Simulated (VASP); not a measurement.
# TaN (P1) in VASP: further runs

Runs on TaN. Level: PBEsol. Tasks: relaxation of cell and atoms, single point.

Program: VASP 6.6.1. These are calculated values, not measurements. Logs are shortened: lines on timing, memory, paths and dates and some standing lists are left out, and cuts for length are marked.

**1. The cell of the first run**

The typed cell holds 2 atoms: a = 3.286 Å, b = 3.241 Å, c = 3.168 Å, α = 61.61°, β = 61.03°, γ = 55.40°.

**2. Relaxation of cell and atoms, PBEsol**

The input, INCAR:

```
PREC = Accurate ; ENCUT = 600
EDIFF = 1E-6 ; ISMEAR = 0
SIGMA = 0.15 ; LREAL = F
LASPH = T ; NELM = 100
ALGO = Normal ; ISIF = 3
LWAVE = F ; LCHARG = F
GGA = PS ; IBRION = 2
NSW = 100 ; EDIFFG = -0.01
```

The input, KPOINTS:

```
regular mesh
0
Gamma
  14 14 14
```

The input, POSCAR:

```
TaN
1.0
    0.0337207861      2.2125964685      2.4298082438
    2.1609265913      0.0487839769      2.4147450530
    2.2217202299      2.2583269163     -0.0120096617
Ta N
1 1
Direct
    0.5076919547      0.5085522132      0.5061638170
   -0.0076919547     -0.0085522132     -0.0061638170
```

Potentials or basis: VASP PAW PBE potentials, release 64 (Ta_pv, N).

Command:

```console
> cat potpaw_PBE.64/Ta_pv/POTCAR potpaw_PBE.64/N/POTCAR > POTCAR
> mpirun -np 1 vasp_std > vasp.out
```

OUTCAR:

```text
PREC = Accurate
   ENCUT = 600
   EDIFF = 1E-6
   ISMEAR = 0
   LREAL = F
   LASPH = T
   NELM = 100
   ISIF = 3
   GGA = PS
   IBRION = 2
   NSW = 100
   EDIFFG = -0.01

 ion  position               nearest neighbor table
   1  0.508  0.509  0.506-   2 2.11   2 2.15   2 2.24   2 2.28   2 2.35   2 2.51
   2  0.992  0.991  0.994-   1 2.11   1 2.15   1 2.24   1 2.28   1 2.35   1 2.51

  Warning from LATTYP: Got some problem with cell dimensions!
  Tried to take original basis but could not verify dimensions!
  LATTYP: Found a triclinic cell.
 ALAT       =     3.2825164604
 B/A-ratio  =     1.4795476078
 C/A-ratio  =     2.1540239378
 COS(alpha) =     0.0024987037
 COS(beta)  =     0.6429855511
 COS(gamma) =     0.7389654356

  Lattice vectors:

 A1 = (  -0.0607936386,  -2.2095429394,   2.4267547147)
 A2 = (  -0.0270728525,   0.0030535291,   4.8565629585)
 A3 = (  -2.3162346546,  -6.6804663242,   0.0089561326)

Analysis of symmetry for initial positions (statically):
=====================================================================
 Subroutine PRICEL returns:
 Original cell was already a primitive cell.

 Routine SETGRP: Setting up the symmetry group for a
 triclinic supercell.

 Subroutine GETGRP returns: Found  1 space group operations
 (whereof  1 operations were pure point group operations)
 out of a pool of  2 trial point group operations.

The static configuration has the point symmetry C_1 .

Analysis of symmetry for dynamics (positions and initial velocities):
=====================================================================
 Subroutine PRICEL returns:
 Original cell was already a primitive cell.

 Routine SETGRP: Setting up the symmetry group for a
 triclinic supercell.

 Subroutine GETGRP returns: Found  1 space group operations
 (whereof  1 operations were pure point group operations)
 out of a pool of  2 trial point group operations.

The dynamic configuration has the point symmetry C_1 .

 Subroutine INISYM returns: Found  1 space group operations
 (whereof  1 operations are pure point group operations),
 and found     1 'primitive' translations

----------------------------------------------------------------------------------------

                                     Primitive cell

  volume of cell :      23.3381

  direct lattice vectors                    reciprocal lattice vectors
     0.033720786  2.212596469  2.429808244    -0.233689061  0.230988346  0.204459007
     2.160926591  0.048783977  2.414745053     0.236260142 -0.231327669  0.207369411
[... 112 lines left out ...]
   AEXX    =    0.0000 exact exchange contribution
   IVDW    =     0    specifies the selected vdW correction
   LEPSILON=     F    determine dielectric tensor
   LRPA    =     F    only Hartree local field effects (RPA)
 conjugate gradient relaxation of ions
 non-spin polarized calculation
 Gauss-broadening in eV      SIGMA  =   0.15
  energy-cutoff  :      600.00
  volume of cell :       23.34
 maximum number of plane-waves:       796
 NGX is ok and might be reduce to    28

--------------------------------------- Ionic step        1  -------------------------------------------

 number of electron      16.0000001 magnetization

 Free energy of the ion-electron system (eV)
  ---------------------------------------------------
  ext. energy  EPLUGINS =         0.00000000
  ---------------------------------------------------
  free energy    TOTEN  =       -22.82837324 eV

  energy without entropy =      -22.81719556  energy(sigma->0) =      -22.82278440

------------------------ aborting loop because EDIFF is reached ----------------------------------------

  FORCE on cell =-STRESS in cart. coord.  units (eV):
  Direction    XX          YY          ZZ          XY          YZ          ZX
  --------------------------------------------------------------------------------------
  -------------------------------------------------------------------------------------
  Total       -1.5566396     -2.8179496     -4.9536870     -0.6411910     -0.0566681      0.0133489
  in kB     -106.8642101   -193.4538772   -340.0734862    -44.0181368     -3.8902993      0.9164076
  external PRESSURE =    -213.4638578 kB  Pullay stress =       0.0000000 kB
[... 23 lines left out ...]
--------------------------------------- Ionic step        2  -------------------------------------------

 number of electron      16.0000000 magnetization

 E-fermi :  11.0316     XC(G=0): -14.3886

 val. band max:       11.0225576240   @ k =  -0.2857   0.0714   0.2857
 cond. band min:      11.0387081692   @ k =   0.3571   0.0714   0.0714
 fundamental gap:      0.0161505453
 Fermi energy:        11.0316494992

 k-point     1 :       0.0000    0.0000    0.0000
  band No.  band energies     occupation
      1     -24.3675      2.00000
      2     -24.3438      2.00000
      3     -24.3189      2.00000
      4      -8.9365      2.00000
      5       6.5486      2.00000
      6       6.6621      2.00000
      7       6.7814      2.00000
      8       8.2062      2.00000
      9       8.8018      2.00000
     10       8.9950      2.00000
     11      10.9660      1.46376
     12      11.3631      0.00178
[... 410 lines left out ...]
  FREE ENERGIE OF THE ION-ELECTRON SYSTEM (eV)
  ---------------------------------------------------
  free  energy   TOTEN  =       -23.0781879206 eV

  energy  without entropy=      -23.0702165455  energy(sigma->0) =      -23.07420223

[... ionic steps 4 to 13 ...]

--------------------------------------- Ionic step       14  -------------------------------------------

 number of electron      16.0000000 magnetization

------------------------ aborting loop because EDIFF is reached ----------------------------------------
[... 67 lines left out ...]
--------------------------------------- Ionic step       16  -------------------------------------------

 number of electron      16.0000000 magnetization

 Free energy of the ion-electron system (eV)
  ---------------------------------------------------
  ext. energy  EPLUGINS =         0.00000000
  ---------------------------------------------------
  free energy    TOTEN  =       -23.22070001 eV

  energy without entropy =      -23.21142826  energy(sigma->0) =      -23.21606413

 E-fermi :   9.5076     XC(G=0): -13.6587

 val. band max:        9.4727436506   @ k =  -0.1429   0.2857  -0.0000
 cond. band min:       9.5403832130   @ k =   0.2857   0.2857   0.2857
 fundamental gap:      0.0676395624
 Fermi energy:         9.5075588890

 k-point     1 :       0.0000    0.0000    0.0000
  band No.  band energies     occupation
      1     -26.1640      2.00000
      2     -26.1639      2.00000
      3     -26.1636      2.00000
      4      -9.3904      2.00000
      5       5.6911      2.00000
      6       5.6921      2.00000
      7       5.6928      2.00000
      8       7.3529      2.00000
      9       7.3538      2.00000
     10       7.3560      2.00000
     11       9.5461      0.71647
     12       9.5475      0.70621
[... 374 lines left out ...]
  FREE ENERGIE OF THE ION-ELECTRON SYSTEM (eV)
  ---------------------------------------------------
  free  energy   TOTEN  =       -23.2207000111 eV

  energy  without entropy=      -23.2114282553  energy(sigma->0) =      -23.21606413

 reached required accuracy - stopping structural energy minimisation
```

OSZICAR:

```text
N       E                     dE             d eps       ncg     rms          rms(c)
DAV:   1     0.954326718719E+02    0.95433E+02   -0.99903E+03 33040   0.155E+03
DAV:   2    -0.212561007137E+02   -0.11669E+03   -0.11049E+03 37636   0.363E+02
[... 119 lines left out ...]
  15 F= -.23220697E+02 E0= -.23216061E+02  d E =-.488636E-04
       N       E                     dE             d eps       ncg     rms          rms(c)
DAV:   1    -0.232207066915E+02   -0.95381E-05   -0.30121E-04 35356   0.175E-01    0.149E-02
DAV:   2    -0.232207019334E+02    0.47582E-05   -0.70401E-06 41820   0.307E-02    0.801E-03
DAV:   3    -0.232206999884E+02    0.19450E-05   -0.30793E-06 40996   0.190E-02    0.191E-03
DAV:   4    -0.232207000111E+02   -0.22774E-07   -0.16322E-07 17516   0.464E-03
  16 F= -.23220700E+02 E0= -.23216064E+02  d E =-.293687E-05
```

CONTCAR:

```text
TaN
   1.00000000000000
    -0.0004765003324075    2.1895626942351716    2.1898548955154515
     2.1890749096224380   -0.0005153102040803    2.1904944854541699
     2.1896957521755556    2.1891842377968369    0.0006859628760561
  Ta              N
     1     1
Direct
     0.5000159254177551    0.4999655799715274    0.5000232362173425
     0.9999840745822448    0.0000344200284725    0.9999767637826575

  0.00000000E+00  0.00000000E+00  0.00000000E+00
  0.00000000E+00  0.00000000E+00  0.00000000E+00
```

It took 60 min on 1 thread of Intel Xeon Platinum 8259CL at 2.50GHz (Skylake/Cascade Lake), shared host; peak memory 0.69 GiB.

What came out:

```yaml
Free_energy: -23.2207 eV
Relaxed_volume: 10.50 Å³/atom
Relaxed_cell: a = 3.097 Å, b = 3.097 Å, c = 3.096 Å, α = 60.00°, β = 60.00°, γ = 60.00°
Space_group_after_relaxing_to_0.1_Å: Fm-3m (No. 225)
Energy_gained_by_relaxing: 196.2 meV/atom
Ionic_steps: 16
Pressure_after_relaxing: 0.0 GPa
Band_gap_on_the_k_mesh: zero (bands 8 and 9 overlap by 4.11 eV)
```

Step by step:
```csv
step,energy change (eV),largest force (eV/Å),pressure (GPa),volume (Å³)
1,0.0000,0.7410,-21.35,23.34
2,0.1334,0.9635,65.04,18.43
3,-0.2498,0.7553,7.53,20.88
4,-0.2488,0.9672,16.12,20.33
5,-0.3624,0.5726,7.79,20.61
6,-0.3543,0.1295,-12.91,21.85
7,-0.3818,0.3384,-2.35,21.16
8,-0.3909,0.1178,-0.49,21.03
9,-0.3917,0.0229,0.37,20.98
10,-0.3922,0.0228,-0.32,21.02
11,-0.3922,0.0135,-0.16,21.01
12,-0.3923,0.0098,0.17,20.99
13,-0.3923,0.0084,0.30,20.98
14,-0.3923,0.0044,0.12,20.99
15,-0.3923,0.0022,-0.02,21.00
16,-0.3923,0.0015,0.00,21.00
```

Final structure:
```yaml
crystal:
  lattice:
    - [-0.00048, 2.18956, 2.18985]
    - [2.18907, -0.00052, 2.19049]
    - [2.18970, 2.18918, 0.00069]
  atoms:
    - { symbol: Ta, position: [0.50002, 0.49997, 0.50002] }
    - { symbol: N, position: [0.99998, 0.00003, 0.99998] }
```

Levels at points of the mesh, in eV from the Fermi level:
| k point | band 5 | band 6 | band 7 | band 8 | band 9 | band 10 | band 11 | band 12 |
| --- | --- | --- | --- | --- | --- | --- | --- | --- |
| (0.00, 0.00, 0.00) | -3.82 | -3.82 | -3.81 | -2.15 | -2.15 | -2.15 | 0.04 | 0.04 |
| (0.50, 0.00, 0.00) | -10.49 | -7.66 | -7.66 | 1.96 | 1.96 | 2.06 | 3.86 | 7.70 |
| (0.00, 0.50, 0.00) | -10.49 | -7.66 | -7.66 | 1.96 | 1.96 | 2.06 | 3.86 | 7.70 |
| (0.50, 0.50, 0.00) | -6.65 | -5.58 | -4.63 | -4.63 | 2.14 | 3.65 | 3.65 | 4.71 |
| (0.00, 0.00, 0.50) | -10.49 | -7.66 | -7.66 | 1.96 | 1.96 | 2.06 | 3.86 | 7.70 |
| (0.50, 0.00, 0.50) | -6.64 | -5.58 | -4.63 | -4.63 | 2.14 | 3.64 | 3.65 | 4.71 |
| (0.00, 0.50, 0.50) | -6.64 | -5.58 | -4.63 | -4.63 | 2.14 | 3.64 | 3.65 | 4.71 |
| (0.50, 0.50, 0.50) | -10.49 | -7.66 | -7.66 | 1.96 | 1.96 | 2.06 | 3.86 | 7.70 |

Caveat: the highest band is partly filled, so the run has too few bands; the PAW data sets were made with another functional, which shifts forces and pressure a little; spin-orbit coupling is left out, which moves the levels of the heavy elements.

**3. Single point, PBEsol (atoms moved at random and the cell strained at random)**

The input, INCAR:

```
SYSTEM = TaN
PREC = Accurate ; ENCUT = 600
EDIFF = 1E-6 ; ISMEAR = 0
SIGMA = 0.15 ; LREAL = .FALSE.
LASPH = .TRUE. ; NELM = 120
ALGO = Normal ; ISIF = 2
LWAVE = .FALSE. ; LCHARG = .FALSE.
GGA = PS ; NBANDS = 15
GGA_COMPAT = .FALSE.
```

The input, KPOINTS:

```
Automatic mesh
0
G
  14 14 14
  0 0 0
```

POSCAR is that of step 2.

Potentials or basis: VASP PAW PBE potentials, release 64 (Ta_pv, N).

Command:

```console
> cat potpaw_PBE.64/Ta_pv/POTCAR potpaw_PBE.64/N/POTCAR > POTCAR
> mpirun -np 1 vasp_std > vasp.out
```

OUTCAR:

```text
SYSTEM = TaN
   PREC = Accurate
   ENCUT = 600
   EDIFF = 1E-6
   ISMEAR = 0
   LREAL = .FALSE.
   LASPH = .TRUE.
   NELM = 120
   ISIF = 2
   GGA = PS

 ion  position               nearest neighbor table
   1  0.508  0.509  0.506-   2 2.11   2 2.15   2 2.24   2 2.28   2 2.35   2 2.51
   2  0.992  0.991  0.994-   1 2.11   1 2.15   1 2.24   1 2.28   1 2.35   1 2.51

  Warning from LATTYP: Got some problem with cell dimensions!
  Tried to take original basis but could not verify dimensions!
  LATTYP: Found a triclinic cell.
 ALAT       =     3.2825164604
 B/A-ratio  =     1.4795476078
 C/A-ratio  =     2.1540239378
 COS(alpha) =     0.0024987037
 COS(beta)  =     0.6429855511
 COS(gamma) =     0.7389654356

  Lattice vectors:

 A1 = (  -0.0607936386,  -2.2095429394,   2.4267547147)
 A2 = (  -0.0270728525,   0.0030535291,   4.8565629585)
 A3 = (  -2.3162346546,  -6.6804663242,   0.0089561326)

Analysis of symmetry for initial positions (statically):
=====================================================================
 Subroutine PRICEL returns:
 Original cell was already a primitive cell.

 Routine SETGRP: Setting up the symmetry group for a
 triclinic supercell.

 Subroutine GETGRP returns: Found  1 space group operations
[... 184 lines left out ...]
     10       7.0423      2.00000
     11       7.3583      2.00000
     12       9.1300      0.00000
     13      10.4593      0.00000
     14      17.7727      0.00000
[... 401 lines left out ...]
      2     -27.5288      2.00000
      3     -27.4631      2.00000
      4      -9.4662      2.00000
      5       2.6940      2.00000
      6       3.7612      2.00000
      7       4.3981      2.00000
      8       5.8506      2.00000
      9       7.3282      2.00000
     10       7.7979      1.99993
     11       9.2824      0.00000
     12       9.7742      0.00000
     13      11.0034      0.00000
     14      18.8528      0.00000
     15      20.5636      0.00000

 [... further k-points ...]

------------------------ aborting loop because EDIFF is reached ----------------------------------------

  FORCE on cell =-STRESS in cart. coord.  units (eV):
  Direction    XX          YY          ZZ          XY          YZ          ZX
  --------------------------------------------------------------------------------------
  -------------------------------------------------------------------------------------
  Total       -1.5575789     -2.8185791     -4.9525829     -0.6410448     -0.0566634      0.0133450
  in kB     -106.9286956   -193.4970914   -339.9976878    -44.0080991     -3.8899757      0.9161449
  external PRESSURE =    -213.4744916 kB  Pullay stress =       0.0000000 kB

 VOLUME and BASIS-vectors are now :
 -----------------------------------------------------------------------------
  energy-cutoff  :      600.00
  volume of cell :       23.34
      direct lattice vectors                 reciprocal lattice vectors
     0.033720786  2.212596469  2.429808244    -0.233689061  0.230988346  0.204459007
     2.160926591  0.048783977  2.414745053     0.236260142 -0.231327669  0.207369411
     2.221720230  2.258326916 -0.012009662     0.223853278  0.221491885 -0.204798330

 POSITION                                       TOTAL-FORCE (eV/Angst)
 -----------------------------------------------------------------------------------
      2.24062      2.29121      2.45554        -0.594257     -0.438956      0.055295
      4.38393      4.48835      4.79328         0.594257      0.438956     -0.055295
 -----------------------------------------------------------------------------------
    total drift:                               -0.000094     -0.000087      0.000063

  FREE ENERGIE OF THE ION-ELECTRON SYSTEM (eV)
  ---------------------------------------------------
  free  energy   TOTEN  =       -22.8283730143 eV

  energy  without entropy=      -22.8171954103  energy(sigma->0) =      -22.82278421
```

It took 6 min on 1 thread of Oxide Virtual Turin-like, shared host; peak memory 0.63 GiB.

What came out:

| Property | Result |
| --- | --- |
| Free energy | -22.8284 eV |
| Pressure | -21.3 GPa |
| Largest force | 0.741 eV/Å |
| Band gap on the k mesh | zero (bands 8 and 9 overlap by 3.12 eV) |

Forces in eV/Å, atoms in the order of the input:
```
Ta  -0.594 -0.439  0.055
N    0.594  0.439 -0.055
```

Stress tensor (GPa, compression positive):
```
-10.69  -4.40   0.09
 -4.40 -19.35  -0.39
  0.09  -0.39 -34.00
```

Caveat: the cell differs from its parent crystal (atoms moved at random and the cell strained at random); the stress differs along the axes, from -34 to -11 GPa; the PAW data sets were made with another functional, which shifts forces and pressure a little; spin-orbit coupling is left out, which moves the levels of the heavy elements.

The gap in the log of VASP goes by the Fermi energy; the results here count the filled bands.